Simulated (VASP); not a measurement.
# BaTiO3 (P1) in VASP: single point with PBE+U

Aim: the single point of BaTiO3 with PBE+U.

All numbers are computed with VASP 6.6.1; they aren't measurements. Logs are shortened: lines on timing, memory, paths and dates and some standing lists are left out, and cuts for length are marked.

### 1 The cell of the first run

The typed cell holds 10 atoms: a = 4.057 Å, b = 5.726 Å, c = 5.754 Å, α = 90.24°, β = 90.39°, γ = 89.97°.

### 2 Single point, PBE+U

Input file INCAR:

```
SYSTEM = BaTiO3
ALGO = Normal
EDIFF = 1E-6
ENCUT = 520
GGA = PE
ISIF = 2
ISMEAR = -1
KPAR = 4
LASPH = .TRUE.
LCHARG = .FALSE.
LDAU = .TRUE.
LDAUJ = 0 0 0
LDAUL = -1 2 -1
LDAUPRINT = 1
LDAUTYPE = 2
LDAUU = 0 1 0
LMAXMIX = 4
LREAL = .FALSE.
LWAVE = .FALSE.
NBANDS = 51
NELM = 150
PREC = Accurate
SIGMA = 0.05
```

Input file KPOINTS:

```
k-points
0
G
  7 5 5
  0 0 0
```

Input file POSCAR:

```
BaTiO3
1.0
   -0.0092992903      0.0102764680     -4.0569882295
    4.0404769881      4.0577985046     -0.0015405844
    4.0604754429     -4.0771223779      0.0193058620
Ba Ti O
2 2 6
Direct
    1.0087428009      0.0005797533     -0.0088703244
    1.0087372719      0.5005819355      0.4911282352
    0.5220559030      0.5010628939      0.9777276217
    0.5220529107      1.0010628885      0.4777242650
    0.9830911150      0.4998118519      1.0070425707
   -0.0169131529      0.9998119373      0.5070380137
    0.4933601556      0.2442064699      0.2622866116
    0.4933634269      0.7442068993      0.7622881807
    0.4927556783      0.2543363213      0.7618191454
    0.4927538906      0.7543390491      0.2618156704
```

Potentials or basis: VASP PAW PBE potentials, release 64 (Ba_sv, Ti_sv, O).

Run with:

```console
> cat potpaw_PBE.64/Ba_sv/POTCAR potpaw_PBE.64/Ti_sv/POTCAR potpaw_PBE.64/O/POTCAR > POTCAR
> mpirun -np 4 vasp_std > vasp.out
```

OUTCAR:

```text
SYSTEM = BaTiO3
   EDIFF = 1E-6
   ENCUT = 520
   GGA = PE
   ISIF = 2
   ISMEAR = -1
   LASPH = .TRUE.
   LREAL = .FALSE.
   NELM = 150
   PREC = Accurate

 ion  position               nearest neighbor table
   1  0.009  0.001  0.991-   9 2.79   6 2.79   8 2.79   7 2.86   5 2.86   8 2.87   9 2.87  10 2.87
                             5 2.87   7 2.96   6 2.97  10 2.98   4 3.44   3 3.48   4 3.48   3 3.48
   2  0.009  0.501  0.491-  10 2.79   5 2.79   7 2.79   8 2.86   6 2.86   7 2.87  10 2.87   6 2.87
                             9 2.87   8 2.96   5 2.97   9 2.98   3 3.44   4 3.48   3 3.48   4 3.48
   3  0.522  0.501  0.978-   8 1.87   5 1.88   9 1.88  10 2.18   5 2.19   7 2.21   2 3.44   1 3.48
                             2 3.48   1 3.48   1 3.54   2 3.54   1 3.54   2 3.63
   4  0.522  0.001  0.478-   7 1.87   6 1.88  10 1.88   9 2.18   6 2.19   8 2.21   1 3.44   2 3.48
                             1 3.48   2 3.48   2 3.54   1 3.54   2 3.54   1 3.63
   5  0.983  0.500  0.007-   3 1.88   3 2.19   2 2.79   1 2.86   1 2.87   2 2.97
   6  0.983  1.000  0.507-   4 1.88   4 2.19   1 2.79   2 2.86   2 2.87   1 2.97
   7  0.493  0.244  0.262-   4 1.87   3 2.21   2 2.79   1 2.86   2 2.87   1 2.96
   8  0.493  0.744  0.762-   3 1.87   4 2.21   1 2.79   2 2.86   1 2.87   2 2.96
   9  0.493  0.254  0.762-   3 1.88   4 2.18   1 2.79   1 2.87   2 2.87   2 2.98
  10  0.493  0.754  0.262-   4 1.88   3 2.18   2 2.79   2 2.87   1 2.87   1 2.98

  LATTYP: Found a triclinic cell.
 ALAT       =     5.7541950282
 B/A-ratio  =     0.7050529019
 C/A-ratio  =     0.9951624501
 COS(alpha) =     0.0004466444
 COS(beta)  =     0.0041854565
 COS(gamma) =     0.0067673039

  Lattice vectors:

 A1 = (   4.0604754429,  -4.0771223779,   0.0193058620)
 A2 = (   0.0092992903,  -0.0102764680,   4.0569882295)
 A3 = (  -4.0404769881,  -4.0577985046,   0.0015405844)

Analysis of symmetry for initial positions (statically):
=====================================================================
 Subroutine PRICEL returns:
 Original cell was already a primitive cell.

 Routine SETGRP: Setting up the symmetry group for a
 triclinic supercell.

 Subroutine GETGRP returns: Found  1 space group operations
 (whereof  1 operations were pure point group operations)
 out of a pool of  2 trial point group operations.

The static configuration has the point symmetry C_1 .

Analysis of symmetry for dynamics (positions and initial velocities):
=====================================================================
 Subroutine PRICEL returns:
 Original cell was already a primitive cell.

 Routine SETGRP: Setting up the symmetry group for a
 triclinic supercell.

 Subroutine GETGRP returns: Found  1 space group operations
 (whereof  1 operations were pure point group operations)
 out of a pool of  2 trial point group operations.

The dynamic configuration has the point symmetry C_1 .

 Subroutine INISYM returns: Found  1 space group operations
 (whereof  1 operations are pure point group operations),
 and found     1 'primitive' translations

----------------------------------------------------------------------------------------

                                     Primitive cell

  volume of cell :     133.6767

  direct lattice vectors                    reciprocal lattice vectors
    -0.009299290  0.010276468 -4.056988229     0.000539048 -0.000630330 -0.246491100
     4.040476988  4.057798505 -0.001540584     0.123736166  0.123231085  0.000028524
     4.060475443 -4.077122378  0.019305862     0.123151066 -0.122625597 -0.000592897

[... 151 lines left out ...]
  0.0000 -0.0077  0.0007 -0.0071  0.2499

spin component  2

  0.1293 -0.0010 -0.0086  0.0010  0.0000
 -0.0010  0.1297  0.0045  0.0010 -0.0077
 -0.0086  0.0045  0.2497 -0.0041  0.0007
  0.0010  0.0010 -0.0041  0.1287 -0.0071
  0.0000 -0.0077  0.0007 -0.0071  0.2499

 occupancies and eigenvectors

  o =  0.1273  v = -0.5338 -0.4629  0.0029  0.7076  0.0118  0.0000  0.0000  0.0000  0.0000  0.0000      0.0000  0.0000  0.0000  0.0000  0.0000  0.0000  0.0000  0.0000  0.0000  0.0000
  o =  0.1273  v =  0.0000  0.0000  0.0000  0.0000  0.0000 -0.5338 -0.4629  0.0029  0.7076  0.0118      0.0000  0.0000  0.0000  0.0000  0.0000  0.0000  0.0000  0.0000  0.0000  0.0000
  o =  0.1291  v =  0.6561  0.2977  0.0585  0.6885  0.0587  0.0000  0.0000  0.0000  0.0000  0.0000      0.0000  0.0000  0.0000  0.0000  0.0000  0.0000  0.0000  0.0000  0.0000  0.0000
  o =  0.1291  v =  0.0000  0.0000  0.0000  0.0000  0.0000  0.6561  0.2977  0.0585  0.6885  0.0587      0.0000  0.0000  0.0000  0.0000  0.0000  0.0000  0.0000  0.0000  0.0000  0.0000
  o =  0.1296  v =  0.0000  0.0000  0.0000  0.0000  0.0000 -0.5288  0.8316 -0.0642  0.1444  0.0622      0.0000  0.0000  0.0000  0.0000  0.0000  0.0000  0.0000  0.0000  0.0000  0.0000
  o =  0.1296  v = -0.5288  0.8316 -0.0642  0.1444  0.0622  0.0000  0.0000  0.0000  0.0000  0.0000      0.0000  0.0000  0.0000  0.0000  0.0000  0.0000  0.0000  0.0000  0.0000  0.0000
  o =  0.2501  v =  0.0539 -0.0703 -0.7488 -0.0133  0.6567  0.0000  0.0000  0.0000  0.0000  0.0000      0.0000  0.0000  0.0000  0.0000  0.0000  0.0000  0.0000  0.0000  0.0000  0.0000
  o =  0.2501  v =  0.0000  0.0000  0.0000  0.0000  0.0000  0.0539 -0.0703 -0.7488 -0.0133  0.6567      0.0000  0.0000  0.0000  0.0000  0.0000  0.0000  0.0000  0.0000  0.0000  0.0000
  o =  0.2513  v =  0.0000  0.0000  0.0000  0.0000  0.0000 -0.0463 -0.0234  0.6571 -0.0655  0.7492      0.0000  0.0000  0.0000  0.0000  0.0000  0.0000  0.0000  0.0000  0.0000  0.0000
  o =  0.2513  v = -0.0463 -0.0234  0.6571 -0.0655  0.7492  0.0000  0.0000  0.0000  0.0000  0.0000      0.0000  0.0000  0.0000  0.0000  0.0000  0.0000  0.0000  0.0000  0.0000  0.0000

atom =   4  type =  2  l = 2

 onsite density matrix

spin component  1

  0.1293 -0.0010 -0.0086  0.0010  0.0000
 -0.0010  0.1297  0.0045  0.0010 -0.0077
 -0.0086  0.0045  0.2497 -0.0041  0.0007
  0.0010  0.0010 -0.0041  0.1287 -0.0071
  0.0000 -0.0077  0.0007 -0.0071  0.2499

spin component  2

  0.1293 -0.0010 -0.0086  0.0010  0.0000
 -0.0010  0.1297  0.0045  0.0010 -0.0077
 -0.0086  0.0045  0.2497 -0.0041  0.0007
  0.0010  0.0010 -0.0041  0.1287 -0.0071
  0.0000 -0.0077  0.0007 -0.0071  0.2499

 occupancies and eigenvectors

  o =  0.1273  v = -0.5337 -0.4632  0.0029  0.7074  0.0118  0.0000  0.0000  0.0000  0.0000  0.0000      0.0000  0.0000  0.0000  0.0000  0.0000  0.0000  0.0000  0.0000  0.0000  0.0000
  o =  0.1273  v =  0.0000  0.0000  0.0000  0.0000  0.0000 -0.5337 -0.4632  0.0029  0.7074  0.0118      0.0000  0.0000  0.0000  0.0000  0.0000  0.0000  0.0000  0.0000  0.0000  0.0000
  o =  0.1291  v =  0.6555  0.2985  0.0584  0.6888  0.0588  0.0000  0.0000  0.0000  0.0000  0.0000      0.0000  0.0000  0.0000  0.0000  0.0000  0.0000  0.0000  0.0000  0.0000  0.0000
  o =  0.1291  v =  0.0000  0.0000  0.0000  0.0000  0.0000  0.6555  0.2985  0.0584  0.6888  0.0588      0.0000  0.0000  0.0000  0.0000  0.0000  0.0000  0.0000  0.0000  0.0000  0.0000
  o =  0.1296  v =  0.0000  0.0000  0.0000  0.0000  0.0000 -0.5296  0.8311 -0.0642  0.1439  0.0621      0.0000  0.0000  0.0000  0.0000  0.0000  0.0000  0.0000  0.0000  0.0000  0.0000
  o =  0.1296  v = -0.5296  0.8311 -0.0642  0.1439  0.0621  0.0000  0.0000  0.0000  0.0000  0.0000      0.0000  0.0000  0.0000  0.0000  0.0000  0.0000  0.0000  0.0000  0.0000  0.0000
  o =  0.2501  v =  0.0538 -0.0703 -0.7486 -0.0133  0.6569  0.0000  0.0000  0.0000  0.0000  0.0000      0.0000  0.0000  0.0000  0.0000  0.0000  0.0000  0.0000  0.0000  0.0000  0.0000
  o =  0.2501  v =  0.0000  0.0000  0.0000  0.0000  0.0000  0.0538 -0.0703 -0.7486 -0.0133  0.6569      0.0000  0.0000  0.0000  0.0000  0.0000  0.0000  0.0000  0.0000  0.0000  0.0000
  o =  0.2513  v =  0.0000  0.0000  0.0000  0.0000  0.0000 -0.0464 -0.0234  0.6573 -0.0655  0.7490      0.0000  0.0000  0.0000  0.0000  0.0000  0.0000  0.0000  0.0000  0.0000  0.0000
  o =  0.2513  v = -0.0464 -0.0234  0.6573 -0.0655  0.7490  0.0000  0.0000  0.0000  0.0000  0.0000      0.0000  0.0000  0.0000  0.0000  0.0000  0.0000  0.0000  0.0000  0.0000  0.0000

 number of electron      80.0000007 magnetization

 Free energy of the ion-electron system (eV)
  ---------------------------------------------------
  ext. energy  EPLUGINS =         0.00000000
  ---------------------------------------------------
  free energy    TOTEN  =       -78.67251778 eV

  energy without entropy =      -78.67251778  energy(sigma->0) =      -78.67251778

 E-fermi :   4.7400     XC(G=0): -11.0184

 val. band max:        3.4592111988   @ k =   0.4286   0.0000   0.0000
 cond. band min:       6.0592578499   @ k =   0.0000   0.0000   0.0000
 fundamental gap:      2.6000466511
 Fermi energy:         4.7400087087

 k-point     1 :       0.0000    0.0000    0.0000
  band No.  band energies     occupation
      1     -53.1230      2.00000
      2     -53.1214      2.00000
      3     -29.4025      2.00000
      4     -29.3940      2.00000
      5     -29.3651      2.00000
      6     -29.3577      2.00000
[... 1285 lines left out ...]
     50       9.9141      0.00000
     51      10.2082      0.00000

 [... further k-points ...]

------------------------ aborting loop because EDIFF is reached ----------------------------------------

  FORCE on cell =-STRESS in cart. coord.  units (eV):
  Direction    XX          YY          ZZ          XY          YZ          ZX
  --------------------------------------------------------------------------------------
  -------------------------------------------------------------------------------------
  Total        1.7639719      1.7281200      1.7478934      0.0668804      0.0702451     -0.0613351
  in kB       21.1420265     20.7123243     20.9493183      0.8015929      0.8419204     -0.7351296
  external PRESSURE =      20.9345564 kB  Pullay stress =       0.0000000 kB

 VOLUME and BASIS-vectors are now :
 -----------------------------------------------------------------------------
  energy-cutoff  :      520.00
  volume of cell :      133.68
      direct lattice vectors                 reciprocal lattice vectors
    -0.009299290  0.010276468 -4.056988229     0.000539048 -0.000630330 -0.246491100
     4.040476988  4.057798505 -0.001540584     0.123736166  0.123231085  0.000028524
     4.060475443 -4.077122378  0.019305862     0.123151066 -0.122625597 -0.000592897

 POSITION                                       TOTAL-FORCE (eV/Angst)
 -----------------------------------------------------------------------------------
      4.02672     -4.03851     -0.01634         0.023713     -0.027123      0.025053
      4.01672      0.02896     -0.02674         0.023719     -0.027409      0.024936
      5.98972     -1.94774     -2.09987         0.139540     -0.153167      0.145443
      1.93923     -1.93806     -2.10874         0.139833     -0.153464      0.145353
      2.03893      2.00953     -3.98902        -0.008302      0.009537     -0.152957
      6.08939      1.99988     -3.98012        -0.008267      0.009461     -0.153181
      2.04713     -0.07336     -1.99687        -0.007926      0.161268     -0.008331
      6.09762     -0.08303     -1.98800        -0.008119      0.161261     -0.008295
      4.11641     -2.06892     -1.98479        -0.146992      0.009936     -0.009015
      4.10640      1.99857     -1.99520        -0.147199      0.009700     -0.009006
 -----------------------------------------------------------------------------------
    total drift:                                0.000167     -0.000225      0.001562

  FREE ENERGIE OF THE ION-ELECTRON SYSTEM (eV)
  ---------------------------------------------------
  free  energy   TOTEN  =       -78.6725177847 eV

  energy  without entropy=      -78.6725177847  energy(sigma->0) =      -78.67251778
```

It took 3.9 min on 4 MPI ranks of Intel Xeon Platinum 8259CL at 2.50GHz (Skylake/Cascade Lake), shared host; peak memory 0.59 GiB.

Results:

| Property | Result |
| --- | --- |
| Free energy | -78.6725 eV |
| Pressure | 2.1 GPa |
| Largest force | 0.253 eV/Å |
| Band gap on the k mesh | 2.60 eV |

Forces in eV/Å, atoms in the order of the input:
```
Ba   0.024 -0.027  0.025
Ba   0.024 -0.027  0.025
Ti   0.140 -0.153  0.145
Ti   0.140 -0.153  0.145
O   -0.008  0.010 -0.153
O   -0.008  0.009 -0.153
O   -0.008  0.161 -0.008
O   -0.008  0.161 -0.008
O   -0.147  0.010 -0.009
O   -0.147  0.010 -0.009
```

Stress tensor (GPa, compression positive):
```
 2.11  0.08 -0.07
 0.08  2.07  0.08
-0.07  0.08  2.09
```

Levels at points of the mesh, in eV from the valence-band top:
```csv
k point,band 36,band 37,band 38,band 39,band 40,band 41,band 42,band 43,band 44,band 45
"(0.00, 0.00, 0.00)",-0.83,-0.63,-0.50,-0.49,-0.08,2.60,2.63,2.77,3.89,3.90
```

Eigenvalues of the final occupation matrices:
```tsv
site	spin	trace	eigenvalues
site 3 d	1	0.89	0.13 0.13 0.13 0.25 0.25
site 3 d	2	0.89	0.13 0.13 0.13 0.25 0.25
site 4 d	1	0.89	0.13 0.13 0.13 0.25 0.25
site 4 d	2	0.89	0.13 0.13 0.13 0.25 0.25
```

Caveat: spin-orbit coupling is left out, which moves the levels of the heavy elements.
